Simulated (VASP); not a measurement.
# Co (Pm-3m) in VASP: notebook

Runs on Co. Level: PBEsol. Tasks: relaxation of cell and atoms, single point.

Everything below comes from runs of VASP 6.6.1. Logs are shortened: lines on timing, memory, paths and dates and some standing lists are left out, and cuts for length are marked.

### Step 1. The cell of the first run

The structure is cubic, space group Pm-3m (No. 221). The conventional cell has a = 2.287 Å, b = 2.287 Å, c = 2.287 Å, α = 90.00°, β = 90.00°, γ = 90.00°. Co (site symmetry m-3m) has 6 Co at 2.29 Å within 3.0 Å.

This isn't the form of Co at room conditions, which is hcp.

### Step 2. Relaxation of cell and atoms, PBEsol

The input, INCAR:

```
ALGO = Normal ; EDIFF = 1E-7
EDIFFG = -0.01 ; ENCUT = 690
GGA = PS ; GGA_COMPAT = F
IBRION = 2 ; ISIF = 3
ISMEAR = -1 ; LASPH = T
LCHARG = F ; LREAL = F
LWAVE = F ; NELM = 120
NELMIN = 4 ; NSW = 80
PREC = Accurate ; SIGMA = 0.1
```

The input, KPOINTS:

```
k-points
0
Gamma
  14 14 14
```

The input, POSCAR:

```
Co
1.0
    2.2868488050      0.0000000000      0.0000000000
    0.0000000000      2.2868488050      0.0000000000
    0.0000000000      0.0000000000      2.2868488050
Co
1
Direct
    0.0000000000      0.0000000000      0.0000000000
```

Potentials or basis: VASP PAW PBE potentials, release 64 (Co_sv).

On the command line:

```console
$ cat potpaw_PBE.64/Co_sv/POTCAR > POTCAR
$ mpirun -np 1 vasp_std > vasp.out
```

OUTCAR:

```text
EDIFF = 1E-7
   EDIFFG = -0.01
   ENCUT = 690
   GGA = PS
   IBRION = 2
   ISIF = 3
   ISMEAR = -1
   LASPH = T
   LREAL = F
   NELM = 120
   NELMIN = 4
   NSW = 80
   PREC = Accurate

 ion  position               nearest neighbor table
   1  0.000  0.000  0.000-

  LATTYP: Found a simple cubic cell.
 ALAT       =     2.2868488050

  Lattice vectors:

 A1 = (   2.2868488050,   0.0000000000,   0.0000000000)
 A2 = (   0.0000000000,   2.2868488050,   0.0000000000)
 A3 = (   0.0000000000,   0.0000000000,   2.2868488050)

Analysis of symmetry for initial positions (statically):
=====================================================================
 Subroutine PRICEL returns:
 Original cell was already a primitive cell.

 Routine SETGRP: Setting up the symmetry group for a
 simple cubic supercell.

 Subroutine GETGRP returns: Found 48 space group operations
 (whereof 48 operations were pure point group operations)
 out of a pool of 48 trial point group operations.

The static configuration has the point symmetry O_h .

Analysis of symmetry for dynamics (positions and initial velocities):
=====================================================================
 Subroutine PRICEL returns:
 Original cell was already a primitive cell.

 Routine SETGRP: Setting up the symmetry group for a
 simple cubic supercell.

 Subroutine GETGRP returns: Found 48 space group operations
 (whereof 48 operations were pure point group operations)
 out of a pool of 48 trial point group operations.

The dynamic configuration has the point symmetry O_h .

 Subroutine INISYM returns: Found 48 space group operations
 (whereof 48 operations are pure point group operations),
 and found     1 'primitive' translations

----------------------------------------------------------------------------------------

                                     Primitive cell

  volume of cell :      11.9595

  direct lattice vectors                    reciprocal lattice vectors
     2.286848805  0.000000000  0.000000000     0.437282954  0.000000000  0.000000000
     0.000000000  2.286848805  0.000000000     0.000000000  0.437282954  0.000000000
     0.000000000  0.000000000  2.286848805     0.000000000  0.000000000  0.437282954

  length of vectors
     2.286848805  2.286848805  2.286848805     0.437282954  0.437282954  0.437282954

  position of ions in fractional coordinates (direct lattice)
     0.000000000  0.000000000  0.000000000

  ion indices of the primitive-cell ions
   primitive index   ion index
                 1           1

----------------------------------------------------------------------------------------

 KPOINTS: k-points

Automatic generation of k-mesh.
 Grid dimensions read from file:
 generate k-points for:   14   14   14

 Generating k-lattice:

  Cartesian coordinates                     Fractional coordinates (reciprocal lattice)
     0.031234497  0.000000000  0.000000000     0.071428571  0.000000000  0.000000000
     0.000000000  0.031234497  0.000000000     0.000000000  0.071428571  0.000000000
     0.000000000  0.000000000  0.031234497     0.000000000  0.000000000  0.071428571

  Length of vectors
     0.031234497  0.031234497  0.031234497

  Shift w.r.t. Gamma in fractional coordinates (k-lattice)
     0.000000000  0.000000000  0.000000000

 Subroutine IBZKPT returns following result:
 ===========================================

 Found    120 irreducible k-points:

 Following reciprocal coordinates:
            Coordinates               Weight
  0.000000  0.000000  0.000000      1.000000
  0.071429  0.000000  0.000000      6.000000
  0.142857  0.000000  0.000000      6.000000
  0.214286  0.000000  0.000000      6.000000
  0.285714  0.000000  0.000000      6.000000
  0.357143  0.000000  0.000000      6.000000
[... 16 lines left out ...]
  0.285714  0.214286  0.000000     24.000000
  0.357143  0.214286  0.000000     24.000000
 [... further k-points ...]
   k-points           NKPTS =    120   k-points in BZ     NKDIM =    120   number of bands    NBANDS=     12
   number of dos      NEDOS =    301   number of ions     NIONS =      1
   total plane-waves  NPLWV =   8000
   dimension x,y,z NGX =    20 NGY =   20 NGZ =   20
   dimension x,y,z NGXF=    40 NGYF=   40 NGZF=   40
   ions per type =               1
   NGX,Y,Z   is equivalent  to a cutoff of  14.54, 14.54, 14.54 a.u.
   NGXF,Y,Z  is equivalent  to a cutoff of  29.08, 29.08, 29.08 a.u.
 SYSTEM =  unknown system
   PREC   = accura    normal or accurate (medium, high low for compatibility)
   ISTART =      0    job   : 0-new  1-cont  2-samecut
   ICHARG =      2    charge: 1-file 2-atom 10-const
   ISPIN  =      1    spin polarized calculation?
   LNONCOLLINEAR =      F non collinear calculations
   LSORBIT =      F    spin-orbit coupling
   LASPH  =      T    aspherical Exc in radial PAW
   ENCUT  =  690.0 eV  50.71 Ry    7.12 a.u.   4.90  4.90  4.90*2*pi/ulx,y,z
   NELM   =    120;   NELMIN=  4; NELMDL= -5     # of ELM steps
   EDIFF  = 0.1E-06   stopping-criterion for ELM
   LREAL  =      F    real-space projection
   EDIFFG = -.1E-01   stopping-criterion for IOM
   NSW    =     80    number of steps for IOM
   IBRION =      2    ionic relax: 0-MD 1-quasi-New 2-CG
   NFREE  =      1    steps in history (QN), initial steepest desc. (CG)
   ISIF   =      3    stress and relaxation
   ISYM   =      2    0-nonsym 1-usesym 2-fastsym
   POTIM  = 0.5000    time-step for ionic-motion
   TEBEG  =    0.0;   TEEND  =   0.0 temperature during run
   PSTRESS=    0.0 pullay stress
   NELECT =      17.0000    total number of electrons
   NUPDOWN=      -1.0000    fix difference up-down
   EMIN   =  10.00;   EMAX   =-10.00  energy-range for DOS
   EFERMI =   0.00;   METHOD = LEGACY
   ISMEAR =    -1;   SIGMA  =   0.10  broadening in eV -4-tet -1-fermi 0-gaus
   EFERMI_NEDOS =   21; number of points for ismear=-14 and -15
   IALGO  =     38    algorithm
   IMIX   =      4    mixing-type and parameters
     AMIX     =   0.40;   BMIX     =  1.00
     AMIX_MAG =   1.60;   BMIX_MAG =  1.00
  volume/ion in A,a.u.               =      11.96        80.71
  Fermi-wavevector in a.u.,A,eV,Ry     =   1.840717  3.478451 46.099790  3.388239
  Thomas-Fermi vector in A             =   2.892993
   LORBIT       =      0    0 simple, 1 ext, 2 COOP (PROOUT), +10 PAW based schemes
   GGA     = PS    functional components
   LHFCALC =     F    Hartree Fock is set to
   AEXX    =    0.0000 exact exchange contribution
   IVDW    =     0    specifies the selected vdW correction
   LEPSILON=     F    determine dielectric tensor
   LRPA    =     F    only Hartree local field effects (RPA)
 conjugate gradient relaxation of ions
 non-spin polarized calculation
  energy-cutoff  :      690.00
  volume of cell :       11.96
 maximum number of plane-waves:       508
 NGX is ok and might be reduce to    20
   NGX =  9   NGY =  9   NGZ =  9

--------------------------------------- Ionic step        1  -------------------------------------------

 number of electron      17.0000029 magnetization

 Free energy of the ion-electron system (eV)
  ---------------------------------------------------
  ext. energy  EPLUGINS =         0.00000000
  ---------------------------------------------------
  free energy    TOTEN  =        -6.77053617 eV

  energy without entropy =       -6.67728675  energy(sigma->0) =       -6.72391146

------------------------ aborting loop because EDIFF is reached ----------------------------------------

  FORCE on cell =-STRESS in cart. coord.  units (eV):
  Direction    XX          YY          ZZ          XY          YZ          ZX
  --------------------------------------------------------------------------------------
  -------------------------------------------------------------------------------------
  Total       -0.7493315     -0.7493315     -0.7493315      0.0000000      0.0000000     -0.0000000
  in kB     -100.3857908   -100.3857908   -100.3857908      0.0000000      0.0000000     -0.0000000
  external PRESSURE =    -100.3857908 kB  Pullay stress =       0.0000000 kB

 VOLUME and BASIS-vectors are now :
 -----------------------------------------------------------------------------
  energy-cutoff  :      690.00
  volume of cell :       11.96
      direct lattice vectors                 reciprocal lattice vectors
     2.286848805  0.000000000  0.000000000     0.437282954  0.000000000  0.000000000
     0.000000000  2.286848805  0.000000000     0.000000000  0.437282954  0.000000000
     0.000000000  0.000000000  2.286848805     0.000000000  0.000000000  0.437282954
[... 36 lines left out ...]
 POSITION                                       TOTAL-FORCE (eV/Angst)
 -----------------------------------------------------------------------------------
      0.00000      0.00000      0.00000        -0.000000     -0.000000      0.000000
 -----------------------------------------------------------------------------------
    total drift:                               -0.000000      0.000000      0.000000

  FREE ENERGIE OF THE ION-ELECTRON SYSTEM (eV)
  ---------------------------------------------------
  free  energy   TOTEN  =        -6.7631329482 eV

  energy  without entropy=       -6.6831747233  energy(sigma->0) =       -6.72315384

--------------------------------------- Ionic step        3  -------------------------------------------

 number of electron      17.0000031 magnetization

 Free energy of the ion-electron system (eV)
  ---------------------------------------------------
  ext. energy  EPLUGINS =         0.00000000
  ---------------------------------------------------
  free energy    TOTEN  =        -6.79045602 eV

  energy without entropy =       -6.70357762  energy(sigma->0) =       -6.74701682

 E-fermi :  11.1175     XC(G=0): -13.7060

 val. band max:       11.1107831953   @ k =   0.3571   0.2143   0.0714
 cond. band min:      11.1296933676   @ k =   0.2857   0.2143   0.0714
 fundamental gap:      0.0189101723
 Fermi energy:        11.1175028767

 k-point     1 :       0.0000    0.0000    0.0000
  band No.  band energies     occupation
      1     -83.5930      2.00000
      2     -46.7396      2.00000
      3     -46.7396      2.00000
      4     -46.7396      2.00000
      5       2.5111      2.00000
      6       7.2502      2.00000
      7       7.2502      2.00000
      8      11.6463      0.01005
      9      11.6463      0.01005
     10      11.6463      0.01005
     11      31.8181      0.00000
     12      31.8181      0.00000

 k-point     2 :       0.0714    0.0000    0.0000
  band No.  band energies     occupation
      1     -83.5897      2.00000
      2     -46.7646      2.00000
      3     -46.7377      2.00000
      4     -46.7377      2.00000
      5       2.6762      2.00000
      6       7.2778      2.00000
      7       7.3395      2.00000
      8      11.5674      0.02200
      9      11.5674      0.02200
     10      11.6525      0.00945
     11      29.9164      0.00000
     12      32.0489      0.00000
[... 316 lines left out ...]
 k-point    24 :       0.3571    0.2143    0.0000
  band No.  band energies     occupation
      1     -83.5128      2.00000
      2     -47.1193      2.00000
      3     -46.8929      2.00000
      4     -46.6898      2.00000
      5       6.6827      2.00000
      6       8.0337      2.00000
      7       9.1173      2.00000
      8      10.5615      1.99233
      9      11.1799      0.69790
     10      11.2223      0.51921
     11      19.5386      0.00000
     12      27.8251      0.00000

 [... further k-points ...]

------------------------ aborting loop because EDIFF is reached ----------------------------------------

  FORCE on cell =-STRESS in cart. coord.  units (eV):
  Direction    XX          YY          ZZ          XY          YZ          ZX
  --------------------------------------------------------------------------------------
  -------------------------------------------------------------------------------------
  Total       -0.0073158     -0.0073158     -0.0073158      0.0000000      0.0000000     -0.0000000
  in kB       -1.0318630     -1.0318630     -1.0318630      0.0000000      0.0000000     -0.0000000
  external PRESSURE =      -1.0318630 kB  Pullay stress =       0.0000000 kB

 VOLUME and BASIS-vectors are now :
 -----------------------------------------------------------------------------
  energy-cutoff  :      690.00
  volume of cell :       11.36
      direct lattice vectors                 reciprocal lattice vectors
     2.247935315  0.000000000 -0.000000000     0.444852658 -0.000000000 -0.000000000
     0.000000000  2.247935315 -0.000000000    -0.000000000  0.444852658 -0.000000000
     0.000000000  0.000000000  2.247935315     0.000000000  0.000000000  0.444852658

 POSITION                                       TOTAL-FORCE (eV/Angst)
 -----------------------------------------------------------------------------------
      0.00000      0.00000      0.00000         0.000000      0.000000      0.000000
 -----------------------------------------------------------------------------------
    total drift:                                0.000000      0.000000      0.000000

  FREE ENERGIE OF THE ION-ELECTRON SYSTEM (eV)
  ---------------------------------------------------
  free  energy   TOTEN  =        -6.7904560217 eV

  energy  without entropy=       -6.7035776174  energy(sigma->0) =       -6.74701682

 reached required accuracy - stopping structural energy minimisation
```

It took 30 s on 1 thread of Intel Xeon Platinum 8488C (Sapphire Rapids), shared host; peak memory 0.15 GiB.

What came out:

- Free energy: -6.7905 eV
- Relaxed volume: 11.36 Å³/atom
- Relaxed cell: a = 2.248 Å, b = 2.248 Å, c = 2.248 Å, α = 90.00°, β = 90.00°, γ = 90.00°
- Space group after relaxing (to 0.1 Å): Pm-3m (No. 221)
- Energy gained by relaxing: 19.9 meV/atom
- Ionic steps: 3
- Pressure after relaxing: -0.1 GPa
- Band gap on the k mesh: zero (an odd number of electrons rules out a gap without spin polarisation)

The path:
```csv
step,energy change (eV),largest force (eV/Å),pressure (GPa),volume (Å³)
1,0.0000,0.0000,-10.04,11.96
2,0.0074,0.0000,14.36,10.71
3,-0.0199,0.0000,-0.10,11.36
```

Final structure:
```cif
data_structure
_symmetry_space_group_name_H-M 'P 1'
_symmetry_Int_Tables_number 1
_cell_length_a 2.2479
_cell_length_b 2.2479
_cell_length_c 2.2479
_cell_angle_alpha 90.000
_cell_angle_beta 90.000
_cell_angle_gamma 90.000
_cell_volume 11.36
loop_
_atom_site_label
_atom_site_type_symbol
_atom_site_fract_x
_atom_site_fract_y
_atom_site_fract_z
_atom_site_occupancy
Co1 Co 0.00000 0.00000 0.00000 1
```

Caveat: the PAW data sets were made with another functional, which shifts forces and pressure a little; the run has no spin polarisation. Spin polarisation is off, so any magnetic state and its effect on volume and gap are missing.

(Continued in part 2 of 2.)
